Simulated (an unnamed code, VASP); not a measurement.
## Cu: VASP beside the unnamed code

```
Cu
1.0
     2.53410    0.00000    0.00000
    -1.26705    2.19459    0.00000
     0.00000    0.00000    4.44158
Cu
2
Direct
  0.33333 0.66667 0.25000
  0.66667 0.33333 0.75000
```

Change from the starting cell: strain +0.000 along x and y, +0.080 along z, atoms carried along.

Alike in both runs: task single point; functional PBEsol; k mesh 24 × 24 × 12; occupations gaussian, width 0.15 eV; no spin polarisation.

|  | VASP | unnamed code |
| --- | --- | --- |
| version | VASP 6.6.1 | unnamed code |
| potentials or method | VASP PAW PBE potentials, release 64 (Cu) | scalar-relativistic, plane waves, PAW |
| plane-wave cutoff (eV) | 520 | 420 |
| valence electrons in the cell | 22 | 38 |

```csv
,VASP,unnamed code,unnamed code less VASP
gap on the k mesh at the Fermi level (eV),none,none,-
pressure (GPa),-10.4,-10.9,-0.44
"traceless stress, the component that is largest in VASP (GPa)",-6.19,-6.15,+0.036
```

VASP's potentials were made for PBE, not for PBEsol. A gap of «none» marks a metal or a gap that the smearing closes. The functional is the same, so the differences come from potentials, cutoffs and numerics. VASP's potentials hold 22 valence electrons a cell and the unnamed code's 38, so a difference there can come from the potentials and not from the codes.

Time and hardware:

- unnamed code: 18 s of wall time on 1 thread of an Arm Neoverse N1, started by `dft run input.yaml --threads 1 --pin off --max-ram 2560MiB --backend cpu --events-out ev --progress --plain --runs-dir out`.

Each run was timed once on a host shared with other jobs, which can slow it. A time includes anything else that the run computed. The unnamed code was a development build. These times show the scale of the cost.
